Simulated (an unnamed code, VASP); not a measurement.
# Two plane-wave programs on BiN

```
Bi N
1.0
     4.05231    0.00000    0.00000
     0.00000    4.05231    0.00000
     0.00000    0.00000    5.31189
Bi N
2 2
Direct
  0.50000 0.00000 0.20865
  0.00000 0.50000 0.79135
  0.00000 0.00000 0.00000
  0.50000 0.50000 0.00000
```

Alike in both runs: task single point; functional PBEsol; k mesh 8 × 8 × 6; occupations gaussian, width 0.05 eV; no spin polarisation.

```csv
,VASP,unnamed code
version,VASP 6.6.1,unnamed code
potentials or method,"VASP PAW PBE potentials, release 64 (Bi_d, N)","scalar-relativistic, plane waves, PAW"
plane-wave cutoff (eV),520,420
valence electrons in the cell,40,40
```

|  | VASP | unnamed code | unnamed code less VASP |
| --- | --- | --- | --- |
| gap on the k mesh at the Fermi level (eV) | none | none | - |
| pressure (GPa) | -3.1 | -3.2 | -0.10 |
| traceless stress, the component that is largest in VASP (GPa) | 0.56 | 0.60 | +0.036 |
| rms of the force components (eV/Å) | 0.112 | 0.129 | +0.0170 |

VASP's potentials were made for PBE, not for PBEsol. Atom by atom the forces differ by 0.017 eV/Å (rms over components). A gap of «none» marks a metal or a gap that the smearing closes. With one functional, cell and mesh, what is left measures potentials, basis and numerics.

Neither program's run includes spin-orbit coupling.

Run times:

|  | VASP | unnamed code |
| --- | --- | --- |
| wall time | not given | 3.5 s |
| run on | 1 core | 2 threads |
| processor | Intel Xeon Platinum 8488C (Sapphire Rapids) | Arm Neoverse V2 |
| launch command | `mpirun -np 1 vasp_std > vasp.out` | `dft run input.yaml --threads 2 --pin off --max-ram 2662MiB --backend cpu --events-out ev --progress --plain --runs-dir out` |

Each time is that of a single run on a host shared with other jobs, which can slow it. A run may also have computed things that aren't shown. The unnamed code was a development build.
